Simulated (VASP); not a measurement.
# Ga3As (R-3m) in VASP: notebook

The runs below take Ga3As through single point, with PBE.

All numbers are computed with VASP 6.6.1; they aren't measurements. Logs are shortened: lines on timing, memory, paths and dates and some standing lists are left out, and cuts for length are marked.

## 1. The cell of the first run

The structure is trigonal, space group R-3m (No. 166). The conventional cell has a = 4.536 Å, b = 4.536 Å, c = 13.404 Å, α = 90.00°, β = 90.00°, γ = 120.00°. Within 3.7 Å of Ga (site symmetry 3m) lie 10 Ga at 2.81 to 3.57 Å and 4 As at 2.89 to 3.25 Å. Ga (site symmetry -3m) has 8 Ga at 2.81 to 3.45 Å and 6 As at 3.44 Å within 3.7 Å. As (site symmetry -3m) has 14 Ga at 2.89 to 3.44 Å within 3.8 Å.

The cell was generated, and may not be a known phase.

## 2. Single point, PBE

Contents of INCAR:

```
PREC = Accurate ; ENCUT = 520
EDIFF = 1E-6 ; ISMEAR = 0
SIGMA = 0.1 ; LREAL = F
LASPH = T ; NELM = 60
ALGO = Normal ; ISIF = 2
LWAVE = F ; LCHARG = T
GGA = PE ; LELF = T
LVHAR = T ; NBANDS = 30
```

Contents of KPOINTS:

```
Automatic mesh
0
Gamma
  6 6 6
```

Contents of POSCAR:

```
Ga3As
1.0
    2.2681007808      1.3094885964      4.4678484874
   -2.2681007808      1.3094885964      4.4678484874
    0.0000000000     -2.6189771927      4.4678484874
Ga As
3 1
Direct
    0.2426166083      0.2426166083      0.2426166083
    0.7573833917      0.7573833917      0.7573833917
    0.5000000000      0.5000000000      0.5000000000
    0.0000000000      0.0000000000      0.0000000000
```

Potentials or basis: VASP PAW PBE potentials, release 64 (Ga_d, As).

The run is started by

```
cat potpaw_PBE.64/Ga_d/POTCAR potpaw_PBE.64/As/POTCAR > POTCAR
mpirun -np 1 vasp_std > vasp.out
```

OUTCAR:

```text
PREC = Accurate
   ENCUT = 520
   EDIFF = 1E-6
   ISMEAR = 0
   LREAL = F
   LASPH = T
   NELM = 60
   ISIF = 2
   GGA = PE

 ion  position               nearest neighbor table
   1  0.243  0.243  0.243-   3 2.81   3 2.81   3 2.81   4 2.89   4 2.89   4 2.89
   2  0.757  0.757  0.757-   3 2.81   3 2.81   3 2.81   4 2.89   4 2.89   4 2.89
   3  0.500  0.500  0.500-   1 2.81   1 2.81   2 2.81   2 2.81   1 2.81   2 2.81
   4  0.000  0.000  0.000-   2 2.89   2 2.89   1 2.89   1 2.89   2 2.89   1 2.89

  LATTYP: Found a trigonal (rhomboedric) cell.
 ALAT       =     5.1788716573
 COS(alpha) =     0.6163948802

  Lattice vectors:

 A1 = (   2.2681007808,   1.3094885964,   4.4678484874)
 A2 = (  -2.2681007808,   1.3094885964,   4.4678484874)
 A3 = (   0.0000000000,  -2.6189771927,   4.4678484874)

Analysis of symmetry for initial positions (statically):
=====================================================================
 Subroutine PRICEL returns:
 Original cell was already a primitive cell.

 Routine SETGRP: Setting up the symmetry group for a
 trigonal (rhombohedral) supercell.

 Subroutine GETGRP returns: Found 12 space group operations
 (whereof 12 operations were pure point group operations)
 out of a pool of 12 trial point group operations.

The static configuration has the point symmetry D_3d.

Analysis of symmetry for dynamics (positions and initial velocities):
=====================================================================
 Subroutine PRICEL returns:
 Original cell was already a primitive cell.

 Routine SETGRP: Setting up the symmetry group for a
 trigonal (rhombohedral) supercell.

 Subroutine GETGRP returns: Found 12 space group operations
 (whereof 12 operations were pure point group operations)
 out of a pool of 12 trial point group operations.

The dynamic configuration has the point symmetry D_3d.

 Subroutine INISYM returns: Found 12 space group operations
 (whereof 12 operations are pure point group operations),
 and found     1 'primitive' translations

----------------------------------------------------------------------------------------

                                     Primitive cell

  volume of cell :      79.6185

  direct lattice vectors                    reciprocal lattice vectors
     2.268100781  1.309488596  4.467848487     0.220448758  0.127276150  0.074607126
    -2.268100781  1.309488596  4.467848487    -0.220448758  0.127276150  0.074607126
     0.000000000 -2.618977193  4.467848487     0.000000000 -0.254552299  0.074607126

  length of vectors
     5.178871657  5.178871657  5.178871657     0.265260431  0.265260431  0.265260431

  position of ions in fractional coordinates (direct lattice)
     0.242616608  0.242616608  0.242616608
     0.757383392  0.757383392  0.757383392
     0.500000000  0.500000000  0.500000000
     0.000000000  0.000000000  0.000000000

  ion indices of the primitive-cell ions
   primitive index   ion index
                 1           1
                 2           2
                 3           3
                 4           4

----------------------------------------------------------------------------------------

 KPOINTS: Automatic mesh

Automatic generation of k-mesh.
 Grid dimensions read from file:
 generate k-points for:    6    6    6

 Generating k-lattice:

  Cartesian coordinates                     Fractional coordinates (reciprocal lattice)
     0.036741460  0.021212692  0.012434521     0.166666667 -0.000000000  0.000000000
    -0.036741460  0.021212692  0.012434521    -0.000000000  0.166666667  0.000000000
     0.000000000 -0.042425383  0.012434521     0.000000000  0.000000000  0.166666667

  Length of vectors
     0.044210072  0.044210072  0.044210072

  Shift w.r.t. Gamma in fractional coordinates (k-lattice)
     0.000000000  0.000000000  0.000000000

 Subroutine IBZKPT returns following result:
 ===========================================

 Found     32 irreducible k-points:

 Following reciprocal coordinates:
            Coordinates               Weight
  0.000000  0.000000  0.000000      1.000000
  0.166667  0.000000 -0.000000      6.000000
  0.333333 -0.000000  0.000000      6.000000
  0.500000  0.000000  0.000000      3.000000
  0.166667  0.166667 -0.000000      6.000000
  0.333333  0.166667  0.000000     12.000000
[... 16 lines left out ...]
  0.500000  0.500000  0.166667      6.000000
 -0.333333  0.500000  0.166667     12.000000
 [... further k-points ...]
   k-points           NKPTS =     32   k-points in BZ     NKDIM =     32   number of bands    NBANDS=     30
   number of dos      NEDOS =    301   number of ions     NIONS =      4
   total plane-waves  NPLWV =  64000
   dimension x,y,z NGX =    40 NGY =   40 NGZ =   40
   dimension x,y,z NGXF=    80 NGYF=   80 NGZF=   80
   ions per type =               3   1
   NGX,Y,Z   is equivalent  to a cutoff of  12.84, 12.84, 12.84 a.u.
   NGXF,Y,Z  is equivalent  to a cutoff of  25.68, 25.68, 25.68 a.u.
 SYSTEM =  unknown system
   PREC   = accura    normal or accurate (medium, high low for compatibility)
   ISTART =      0    job   : 0-new  1-cont  2-samecut
   ICHARG =      2    charge: 1-file 2-atom 10-const
   ISPIN  =      1    spin polarized calculation?
   LNONCOLLINEAR =      F non collinear calculations
   LSORBIT =      F    spin-orbit coupling
   LASPH  =      T    aspherical Exc in radial PAW
   ENCUT  =  520.0 eV  38.22 Ry    6.18 a.u.   9.63  9.63  9.63*2*pi/ulx,y,z
   NELM   =     60;   NELMIN=  2; NELMDL= -5     # of ELM steps
   EDIFF  = 0.1E-05   stopping-criterion for ELM
   LREAL  =      F    real-space projection
   EDIFFG = 0.1E-04   stopping-criterion for IOM
   NSW    =      0    number of steps for IOM
   IBRION =     -1    ionic relax: 0-MD 1-quasi-New 2-CG
   NFREE  =      0    steps in history (QN), initial steepest desc. (CG)
   ISIF   =      2    stress and relaxation
   ISYM   =      2    0-nonsym 1-usesym 2-fastsym
   POTIM  = 0.5000    time-step for ionic-motion
   TEBEG  =    0.0;   TEEND  =   0.0 temperature during run
   PSTRESS=    0.0 pullay stress
   NELECT =      44.0000    total number of electrons
   NUPDOWN=      -1.0000    fix difference up-down
   EMIN   =  10.00;   EMAX   =-10.00  energy-range for DOS
   EFERMI =   0.00;   METHOD = LEGACY
   ISMEAR =     0;   SIGMA  =   0.10  broadening in eV -4-tet -1-fermi 0-gaus
   EFERMI_NEDOS =   21; number of points for ismear=-14 and -15
   IALGO  =     38    algorithm
   IMIX   =      4    mixing-type and parameters
     AMIX     =   0.40;   BMIX     =  1.00
     AMIX_MAG =   1.60;   BMIX_MAG =  1.00
  volume/ion in A,a.u.               =      19.90       134.32
  Fermi-wavevector in a.u.,A,eV,Ry     =   1.343449  2.538750 24.556541  1.804855
  Thomas-Fermi vector in A             =   2.471522
   LORBIT       =      0    0 simple, 1 ext, 2 COOP (PROOUT), +10 PAW based schemes
   GGA     = PE    functional components
   LHFCALC =     F    Hartree Fock is set to
   AEXX    =    0.0000 exact exchange contribution
   IVDW    =     0    specifies the selected vdW correction
   LEPSILON=     F    determine dielectric tensor
   LRPA    =     F    only Hartree local field effects (RPA)
 non-spin polarized calculation
 Gauss-broadening in eV      SIGMA  =   0.10
  energy-cutoff  :      520.00
  volume of cell :       79.62
 maximum number of plane-waves:      2165
 NGX is ok and might be reduce to    40

 number of electron      44.0000008 magnetization

 Free energy of the ion-electron system (eV)
  ---------------------------------------------------
  ext. energy  EPLUGINS =         0.00000000
  ---------------------------------------------------
  free energy    TOTEN  =       -13.02598617 eV

  energy without entropy =      -13.01876468  energy(sigma->0) =      -13.02237543

 E-fermi :   5.3944     XC(G=0): -10.6762

 val. band max:        5.3634059634   @ k =  -0.3333   0.3333   0.3333
 cond. band min:       5.3997379813   @ k =   0.5000   0.5000   0.3333
 fundamental gap:      0.0363320179
 Fermi energy:         5.3943874050

 k-point     1 :       0.0000    0.0000    0.0000
  band No.  band energies     occupation
      1      -9.7270      2.00000
      2      -9.7270      2.00000
      3      -9.6960      2.00000
      4      -9.6960      2.00000
      5      -9.6480      2.00000
      6      -9.5734      2.00000
[... 22 lines left out ...]
     29      10.6744      0.00000
     30      10.6744      0.00000

 k-point     2 :       0.1667    0.0000   -0.0000
  band No.  band energies     occupation
      1      -9.7311      2.00000
      2      -9.7298      2.00000
      3      -9.6895      2.00000
      4      -9.6830      2.00000
      5      -9.6657      2.00000
      6      -9.5609      2.00000
[... 22 lines left out ...]
     29      11.7663      0.00000
     30      12.0243      0.00000

 k-point     3 :       0.3333   -0.0000    0.0000
  band No.  band energies     occupation
      1      -9.7383      2.00000
      2      -9.7251      2.00000
      3      -9.6917      2.00000
      4      -9.6722      2.00000
      5      -9.6504      2.00000
      6      -9.5463      2.00000
[... 22 lines left out ...]
     29      13.1041      0.00000
     30      13.5247      0.00000

 k-point     4 :       0.5000    0.0000    0.0000
  band No.  band energies     occupation
      1      -9.7416      2.00000
      2      -9.7112      2.00000
      3      -9.7006      2.00000
      4      -9.6630      2.00000
      5      -9.6275      2.00000
      6      -9.5609      2.00000
[... 616 lines left out ...]
     29      13.1422      0.00000
     30      13.5384      0.00000

 k-point    23 :       0.5000    0.5000    0.1667
  band No.  band energies     occupation
      1      -9.7428      2.00000
      2      -9.7235      2.00000
      3      -9.7069      2.00000
      4      -9.6788      2.00000
      5      -9.6368      2.00000
      6      -9.5615      2.00000
[... 22 lines left out ...]
     29      12.1232      0.00000
     30      12.3376      0.00000

 k-point    24 :      -0.3333    0.5000    0.1667
  band No.  band energies     occupation
      1      -9.7377      2.00000
      2      -9.7180      2.00000
      3      -9.7099      2.00000
      4      -9.6842      2.00000
      5      -9.6277      2.00000
      6      -9.5671      2.00000
[... 22 lines left out ...]
     29      12.3657      0.00000
     30      13.0205      0.00000

 [... further k-points ...]

------------------------ aborting loop because EDIFF is reached ----------------------------------------

  FORCE on cell =-STRESS in cart. coord.  units (eV):
  Direction    XX          YY          ZZ          XY          YZ          ZX
  --------------------------------------------------------------------------------------
  -------------------------------------------------------------------------------------
  Total        0.0963572      0.0963572     -0.0056601      0.0000000     -0.0000000      0.0000000
  in kB        1.9390145      1.9390145     -0.1138999      0.0000000     -0.0000000      0.0000000
  external PRESSURE =       1.2547097 kB  Pullay stress =       0.0000000 kB

 VOLUME and BASIS-vectors are now :
 -----------------------------------------------------------------------------
  energy-cutoff  :      520.00
  volume of cell :       79.62
      direct lattice vectors                 reciprocal lattice vectors
     2.268100781  1.309488596  4.467848487     0.220448758  0.127276150  0.074607126
    -2.268100781  1.309488596  4.467848487    -0.220448758  0.127276150  0.074607126
     0.000000000 -2.618977193  4.467848487     0.000000000 -0.254552299  0.074607126

 POSITION                                       TOTAL-FORCE (eV/Angst)
 -----------------------------------------------------------------------------------
      0.00000      0.00000      3.25192         0.000000      0.000000      0.008939
      0.00000      0.00000     10.15162         0.000000     -0.000000     -0.008939
      0.00000      0.00000      6.70177        -0.000000      0.000000     -0.000000
      0.00000      0.00000      0.00000         0.000000      0.000000     -0.000000
 -----------------------------------------------------------------------------------
    total drift:                                0.000000      0.000000     -0.000000

  FREE ENERGIE OF THE ION-ELECTRON SYSTEM (eV)
  ---------------------------------------------------
  free  energy   TOTEN  =       -13.0259861704 eV

  energy  without entropy=      -13.0187646842  energy(sigma->0) =      -13.02237543
```

Run time: 75 s. Hardware: 1 thread of Intel Xeon 8259CL, shared host; peak memory 0.27 GiB.

Results:

| Quantity | Value |
| --- | --- |
| Free energy | -13.0260 eV |
| Pressure | 0.1 GPa |
| Largest force | 0.009 eV/Å |
| Band gap on the k mesh | zero (bands 22 and 23 overlap by 2.51 eV) |

Forces on the atoms (eV/Å):
```
Ga   0.000  0.000  0.009
Ga   0.000  0.000 -0.009
Ga   0.000  0.000  0.000
As   0.000  0.000  0.000
```

Stress tensor (GPa, compression positive):
```
 0.19  0.00  0.00
 0.00  0.19  0.00
 0.00  0.00 -0.01
```

Levels at points of the mesh, in eV from the Fermi level:
| k point | band 20 | band 21 | band 22 | band 23 | band 24 | band 25 |
| --- | --- | --- | --- | --- | --- | --- |
| (0.00, 0.00, 0.00) | -1.67 | -0.87 | -0.71 | 0.25 | 0.25 | 0.55 |
| (0.50, 0.00, 0.00) | -2.63 | -2.12 | -1.52 | -0.88 | 0.56 | 1.23 |
| (0.50, 0.50, 0.00) | -4.16 | -4.05 | 1.37 | 2.15 | 3.13 | 3.51 |
| (0.50, 0.50, 0.50) | -2.18 | -1.44 | -0.51 | -0.51 | 1.56 | 3.19 |

## 3. Single point, PBE

This run uses another cell than the first one, of 21.31 Å³/atom.

Contents of INCAR:

```
PREC = Accurate ; ENCUT = 520
EDIFF = 1E-7 ; ISMEAR = 0
SIGMA = 0.1 ; LREAL = F
LASPH = T ; NELM = 80
ALGO = Normal ; ISIF = 2
LWAVE = F ; LCHARG = T
GGA = PE ; LELF = T
LVHAR = T ; NBANDS = 30
```

Contents of KPOINTS:

```
regular mesh
0
Gamma
  6 6 6
```

Contents of POSCAR:

```
Ga3As
1.0
    2.2375143000      1.2918294800      4.9152569400
   -2.2375143000      1.2918294800      4.9152569400
    0.0000000000     -2.5836589600      4.9152569400
Ga As
3 1
Direct
    0.1991558800      0.1991558800      0.1991558800
    0.8008441200      0.8008441200      0.8008441200
    0.5000000000      0.5000000000      0.5000000000
    0.0000000000      0.0000000000      0.0000000000
```

Potentials or basis: VASP PAW PBE potentials, release 64 (Ga_d, As).

The run is started by

```
cat potpaw_PBE.64/Ga_d/POTCAR potpaw_PBE.64/As/POTCAR > POTCAR
mpirun -np 1 vasp_std > vasp.out
```

It took 2.1 min on 1 thread of Intel Xeon 8259CL, shared host; peak memory 0.29 GiB.

Results (log left out):

```
Free energy            : -11.9748 eV
Pressure               : 1.9 GPa
Largest force          : 1.168 eV/Å
Band gap on the k mesh : zero (bands 22 and 23 overlap by 1.39 eV)
```

Forces in eV/Å, atoms in the order of the input:
```
Ga   0.000  0.000  1.168
Ga   0.000  0.000 -1.168
Ga   0.000  0.000  0.000
As   0.000  0.000  0.000
```

Stress tensor (GPa, compression positive):
```
 5.56  0.00  0.00
 0.00  5.56  0.00
 0.00  0.00 -5.57
```

Levels at points of the mesh, in eV from the Fermi level:
| k point | band 19 | band 20 | band 21 | band 22 | band 23 | band 24 | band 25 | band 26 |
| --- | --- | --- | --- | --- | --- | --- | --- | --- |
| (0.00, 0.00, 0.00) | -1.10 | -0.66 | -0.66 | -0.04 | -0.04 | 0.08 | 0.43 | 0.43 |
| (0.50, 0.00, 0.00) | -3.16 | -2.87 | -2.76 | -0.83 | 0.24 | 0.29 | 1.74 | 5.58 |
| (0.50, 0.50, 0.00) | -3.58 | -3.54 | -2.96 | 0.70 | 1.07 | 1.83 | 3.43 | 5.03 |
| (0.50, 0.50, 0.50) | -1.28 | -1.28 | -0.80 | -0.33 | -0.33 | 1.53 | 1.95 | 2.00 |

Caveat: the stress differs along the axes, from -6 to 6 GPa; forces of over 1 eV/Å act on the atoms, so gaps and moduli don't describe the material at rest.

The gap in the log of VASP goes by the Fermi energy; the results here count the filled bands.